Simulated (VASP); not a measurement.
# SiO2 in VASP: a series of runs

Runs on SiO2. Level: PBE. Tasks: single point.

Program: VASP 6.6.1. These are calculated values, not measurements. Logs are shortened: lines on timing, memory, paths and dates and some standing lists are left out, and cuts for length are marked.

**1. The cell of the first run**

The cell holds a slab with vacuum, 24 atoms: a = 5.921 Å, b = 5.337 Å, c = 17.771 Å, α = 90.00°, β = 90.00°, γ = 90.00°.

**2. Single point, PBE**

INCAR

```
SYSTEM = SiO2
  ALGO = Normal
  EDIFF = 1E-6
  ENCUT = 520
  GGA = PE
  ISIF = 2
  ISMEAR = -1
  LASPH = .TRUE.
  LCHARG = .FALSE.
  LREAL = Auto
  LWAVE = .FALSE.
  NBANDS = 82
  NELM = 100
  PREC = Accurate
  SIGMA = 0.05
```

KPOINTS

```
k-points
0
G
  2 2 1
  0 0 0
```

POSCAR

```
SiO2
1.0
    5.9206050000      0.0000000000      0.0000000000
    0.0000000000      5.3368000000      0.0000000000
    0.0000000000      0.0000000000     17.7714160000
Si O
8 16
Direct
    0.0000000000      0.0000000000      0.0562701363
    0.4999995777      0.2500000000      0.0562701363
    0.5719516840     -0.0052278519      0.2438410085
    0.0725770424      0.2205441463      0.2398233208
    0.0000000000      0.5000000000      0.0562701363
    0.4999995777      0.7500000000      0.0562701363
    0.5354013652      0.5129665717      0.2332003257
    0.0769178150      0.7534102833      0.2370604571
    1.0117716010     -0.0236658672      0.1636110482
    0.1941017852      0.2500000000      0.0562701363
    0.5100323362     -0.0079073602      0.1131986331
    0.8058973703      0.2500000000      0.0562701363
    0.5432384022     -0.1357742467      0.3396240345
    0.7365125692      0.2396379853      0.2323225116
    0.0918993920     -0.0062396942      0.2954463505
    0.3678678108      0.2359841103      0.2211697706
    1.0275470159      0.4991380603      0.1491721312
    0.1941017852      0.7500000000      0.0562701363
    0.5199806439      0.4897129366      0.1168843271
    0.8058973703      0.7500000000      0.0562701363
    0.5931657322      0.5786801079      0.3349817482
    0.7324927098      0.7468895218      0.2220588388
    0.0965779680      0.5091253185      0.2924190171
    0.3618549118      0.7691313146      0.2313996814
```

Potentials or basis: VASP PAW PBE potentials, release 64 (Si, O).

On the command line:

```console
$ cat potpaw_PBE.64/Si/POTCAR potpaw_PBE.64/O/POTCAR > POTCAR
$ mpirun -np 1 vasp_std > vasp.out
```

OUTCAR:

```text
SYSTEM = SiO2
   EDIFF = 1E-6
   ENCUT = 520
   GGA = PE
   ISIF = 2
   ISMEAR = -1
   LASPH = .TRUE.
   LREAL = Auto
   NELM = 100
   PREC = Accurate

 ion  position               nearest neighbor table
   1  0.000  0.000  0.056-  10 1.76  18 1.76  12 1.76  20 1.76   9 1.91   5 2.67   5 2.67
   2  0.500  0.250  0.056-  19 1.68  11 1.71  10 1.81  12 1.81   6 2.67   6 2.67
   3  0.572  0.995  0.244-  14 1.64  22 1.67  24 1.75  16 1.81  13 1.85  11 2.35   7 2.59   7 2.78

   4  0.073  0.221  0.240-  15 1.57  16 1.78  23 1.81   9 1.91  14 2.00  17 2.21   8 2.49   8 2.84

   5  0.000  0.500  0.056-  17 1.66  10 1.76  18 1.76  12 1.76  20 1.76   1 2.67   1 2.67
   6  0.500  0.750  0.056-  11 1.64  19 1.76  18 1.81  20 1.81   2 2.67   2 2.67
   7  0.535  0.513  0.233-  24 1.71  22 1.72  16 1.79  21 1.87  14 1.88  19 2.07   3 2.59   3 2.78
                             8 3.00
   8  0.077  0.753  0.237-  23 1.64  15 1.65  24 1.69   9 1.81  22 2.06  17 2.09   4 2.49   4 2.84
                             7 3.00
   9  0.012  0.976  0.164-   8 1.81   1 1.91   4 1.91
  10  0.194  0.250  0.056-   1 1.76   5 1.76   2 1.81
  11  0.510  0.992  0.113-   6 1.64   2 1.71   3 2.35
  12  0.806  0.250  0.056-   1 1.76   5 1.76   2 1.81
  13  0.543  0.864  0.340-  21 1.55   3 1.85
  14  0.737  0.240  0.232-   3 1.64   7 1.88   4 2.00
  15  0.092  0.994  0.295-   4 1.57   8 1.65
  16  0.368  0.236  0.221-   4 1.78   7 1.79   3 1.81
  17  0.028  0.499  0.149-   5 1.66   8 2.09   4 2.21
  18  0.194  0.750  0.056-   1 1.76   5 1.76   6 1.81
  19  0.520  0.490  0.117-   2 1.68   6 1.76   7 2.07
  20  0.806  0.750  0.056-   1 1.76   5 1.76   6 1.81
  21  0.593  0.579  0.335-  13 1.55   7 1.87
  22  0.732  0.747  0.222-   3 1.67   7 1.72   8 2.06
  23  0.097  0.509  0.292-   8 1.64   4 1.81
  24  0.362  0.769  0.231-   8 1.69   7 1.71   3 1.75

  LATTYP: Found a simple orthorhombic cell.
 ALAT       =     5.3368000000
 B/A-ratio  =     1.1093923325
 C/A-ratio  =     3.3299760156

  Lattice vectors:

 A1 = (   0.0000000000,  -5.3368000000,   0.0000000000)
 A2 = (   5.9206050000,   0.0000000000,   0.0000000000)
 A3 = (   0.0000000000,   0.0000000000,  17.7714160000)

Analysis of symmetry for initial positions (statically):
=====================================================================
 Subroutine PRICEL returns:
 Original cell was already a primitive cell.

 Routine SETGRP: Setting up the symmetry group for a
 simple orthorhombic supercell.

[... 144 lines left out ...]
   NSW    =      0    number of steps for IOM
   IBRION =     -1    ionic relax: 0-MD 1-quasi-New 2-CG
   NFREE  =      0    steps in history (QN), initial steepest desc. (CG)
   ISIF   =      2    stress and relaxation
   ISYM   =      2    0-nonsym 1-usesym 2-fastsym
   POTIM  = 0.5000    time-step for ionic-motion
   TEBEG  =    0.0;   TEEND  =   0.0 temperature during run
   PSTRESS=    0.0 pullay stress
   NELECT =     128.0000    total number of electrons
   NUPDOWN=      -1.0000    fix difference up-down
   EMIN   =  10.00;   EMAX   =-10.00  energy-range for DOS
   EFERMI =   0.00;   METHOD = LEGACY
   ISMEAR =    -1;   SIGMA  =   0.05  broadening in eV -4-tet -1-fermi 0-gaus
   EFERMI_NEDOS =   21; number of points for ismear=-14 and -15
   IALGO  =     38    algorithm
   IMIX   =      4    mixing-type and parameters
     AMIX     =   0.40;   BMIX     =  1.00
     AMIX_MAG =   1.60;   BMIX_MAG =  1.00
  volume/ion in A,a.u.               =      23.40       157.89
  Fermi-wavevector in a.u.,A,eV,Ry     =   1.000050  1.889821 13.607192  1.000100
  Thomas-Fermi vector in A             =   2.132381
   LORBIT       =      0    0 simple, 1 ext, 2 COOP (PROOUT), +10 PAW based schemes
   GGA     = PE    functional components
   LHFCALC =     F    Hartree Fock is set to
   AEXX    =    0.0000 exact exchange contribution
   IVDW    =     0    specifies the selected vdW correction
   LEPSILON=     F    determine dielectric tensor
   LRPA    =     F    only Hartree local field effects (RPA)
 non-spin polarized calculation
  energy-cutoff  :      520.00
  volume of cell :      561.52
 maximum number of plane-waves:     15140
 NGX is ok and might be reduce to    48

 number of electron     127.9999995 magnetization

 Free energy of the ion-electron system (eV)
  ---------------------------------------------------
  ext. energy  EPLUGINS =         0.00000000
  ---------------------------------------------------
  free energy    TOTEN  =      -165.60874390 eV

  energy without entropy =     -165.52963376  energy(sigma->0) =     -165.56918883

 E-fermi :  -0.8426     XC(G=0):  -5.1363

 val. band max:       -0.8570511123   @ k =   0.0000   0.5000   0.0000
 cond. band min:      -0.7885092669   @ k =   0.5000   0.5000   0.0000
 fundamental gap:      0.0685418454
 Fermi energy:        -0.8426249623

 k-point     1 :       0.0000    0.0000    0.0000
  band No.  band energies     occupation
      1     -24.6417      2.00000
      2     -23.2011      2.00000
      3     -23.0594      2.00000
      4     -22.6283      2.00000
      5     -21.8173      2.00000
      6     -21.7888      2.00000
[... 305 lines left out ...]
     75       5.6315      0.00000
     76       5.9808      0.00000
 [bands above 76 left out]

------------------------ aborting loop because EDIFF is reached ----------------------------------------

  FORCE on cell =-STRESS in cart. coord.  units (eV):
  Direction    XX          YY          ZZ          XY          YZ          ZX
  --------------------------------------------------------------------------------------
  -------------------------------------------------------------------------------------
  Total       26.3769609      2.2108845     -1.7952836      1.0727484     -0.1756163    -13.9599170
  in kB       75.2603596      6.3082310     -5.1224131      3.0608313     -0.5010792    -39.8312898
  external PRESSURE =      25.4820592 kB  Pullay stress =       0.0000000 kB

 VOLUME and BASIS-vectors are now :
 -----------------------------------------------------------------------------
  energy-cutoff  :      520.00
  volume of cell :      561.52
      direct lattice vectors                 reciprocal lattice vectors
     5.920605000  0.000000000  0.000000000     0.168901658  0.000000000  0.000000000
     0.000000000  5.336800000  0.000000000     0.000000000  0.187378204  0.000000000
     0.000000000  0.000000000 17.771416000     0.000000000  0.000000000  0.056270136

 POSITION                                       TOTAL-FORCE (eV/Angst)
 -----------------------------------------------------------------------------------
      0.00000      0.00000      1.00000         0.333144     -0.293762      6.967396
      2.96030      1.33420      1.00000         0.078086      0.051543      0.081767
      3.38630      5.30890      4.33340        -1.542313     -1.213387      0.897265
      0.42970      1.17700      4.26200        -1.470659      5.038594     -1.902971
      0.00000      2.66840      1.00000         0.294878      0.100118      6.489748
      2.96030      4.00260      1.00000         0.226476     -1.901075     -0.001879
[... 16 lines left out ...]
      0.57180      2.71710      5.19670        -1.470991     -2.942372     -1.123564
      2.14240      4.10470      4.11230        -0.248532     -1.503320     -3.148288
 -----------------------------------------------------------------------------------
    total drift:                                0.018044      0.000129      0.012732

  FREE ENERGIE OF THE ION-ELECTRON SYSTEM (eV)
  ---------------------------------------------------
  free  energy   TOTEN  =      -165.6087439025 eV

  energy  without entropy=     -165.5296337557  energy(sigma->0) =     -165.56918883
```

OSZICAR:

```text
N       E                     dE             d eps       ncg     rms          rms(c)
DAV:   1     0.118445237959E+04    0.11845E+04   -0.59643E+04   672   0.133E+03
DAV:   2    -0.321018279228E+02   -0.12166E+04   -0.11656E+04   894   0.340E+02
DAV:   3    -0.185189051103E+03   -0.15309E+03   -0.15176E+03   776   0.127E+02
[... 22 lines left out ...]
DAV:  26    -0.165608724480E+03   -0.12751E-04   -0.67774E-07   496   0.270E-03    0.280E-03
DAV:  27    -0.165608736560E+03   -0.12080E-04   -0.66703E-07   494   0.217E-03    0.184E-03
DAV:  28    -0.165608740221E+03   -0.36605E-05   -0.10193E-07   496   0.868E-04    0.754E-04
DAV:  29    -0.165608743185E+03   -0.29642E-05   -0.10275E-07   448   0.764E-04    0.242E-04
DAV:  30    -0.165608743902E+03   -0.71738E-06   -0.24121E-08   504   0.397E-04
   1 F= -.16560874E+03 E0= -.16556919E+03  d E =-.791101E-01
```

Run time: 9.8 min. Hardware: 1 thread of Intel Xeon Platinum 8259CL at 2.50GHz (Skylake/Cascade Lake), shared host; peak memory 0.58 GiB.

What came out:

```yaml
Free_energy: -165.6087 eV
Largest_force: 6.982 eV/Å
Band_gap_on_the_k_mesh: 0.01 eV (least direct gap 0.11 eV)
```

Forces in eV/Å, atoms in the order of the input:
```
Si   0.333 -0.294  6.967
Si   0.078  0.052  0.082
Si  -1.542 -1.213  0.897
Si  -1.471  5.039 -1.903
Si   0.295  0.100  6.490
Si   0.226 -1.901 -0.002
Si   1.824 -1.213  0.936
Si  -2.392 -1.473 -1.657
O    1.774  2.091 -1.342
O   -1.168 -1.060 -3.260
O   -0.249  1.074 -0.715
O    2.044 -0.834 -2.987
O    1.379 -1.172  0.888
O    1.502  1.628  1.118
O   -1.696 -0.843  2.223
O   -0.249  0.786  1.365
O    0.460 -0.460  2.653
O   -0.953  0.618 -3.550
O   -0.661  1.469  0.452
O    1.844  0.355 -3.285
O   -1.487  2.103 -0.379
O    1.827 -0.406 -0.717
O   -1.471 -2.942 -1.124
O   -0.249 -1.503 -3.148
```

Caveat: the k points lie up to 0.59 Å⁻¹ apart; the smearing spreads over this small gap; the atoms stand as in a frame of molecular dynamics; there is no dipole correction, which matters where the two faces differ; semilocal functionals underestimate gaps, and a narrow one can read as zero.

(Part 1 of 2 ends here.)

The gap in the log of VASP goes by the Fermi energy; the results here count the filled bands.